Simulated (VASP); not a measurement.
AlAs:

```xyz
2
Lattice="0.0000 2.8491 2.8491 2.8491 0.0000 2.8491 2.8491 2.8491 0.0000" Properties=species:S:1:pos:R:3 pbc="T T T"
As    4.2737    4.2737    4.2737
Al    0.0000    0.0000    0.0000
```

This cell differs from its parent crystal: volume scaled by 1.02.

Base run:

| Property | Result |
| --- | --- |
| Program | VASP 6.6.1 |
| Functional | r2SCAN |
| Potentials or basis | VASP PAW PBE potentials, release 64 (As, Al) |
| Cutoff | 550 eV |
| k mesh | 8 × 8 × 8 |
| Occupations | fermi-dirac, width 0.05 eV |
| Spin | no spin polarisation |

Its results: band gap on the k mesh 1.82 eV, indirect (least direct gap 2.54 eV); pressure -0.8 GPa.

Question: The run is repeated on the same cell with these changes: functional from r2SCAN to PBEsol; cutoff from 550 eV to 500 eV. What comes out?

Answer: Band gap on the k mesh 1.35 eV, indirect (least direct gap 1.83 eV); pressure -0.6 GPa.

r2SCAN gives the wider gap, since meta-GGAs in the generalised Kohn-Sham scheme recover part of the derivative discontinuity.

Caveats: the PAW data sets were made with another functional, which shifts forces and pressure a little.

A k mesh can miss the band edges.

Wall-clock times with 2 atoms in the input: PBEsol single point, 15 s on one MPI rank of Intel Xeon 6975P-C; r2SCAN single point, 38 s on one MPI rank of Intel Xeon Platinum 8488C (Sapphire Rapids). Launch command: `mpirun -np 1 vasp_std > vasp.out`. The times give a sense of scale, and aren't a controlled comparison. The hosts were shared with other jobs.
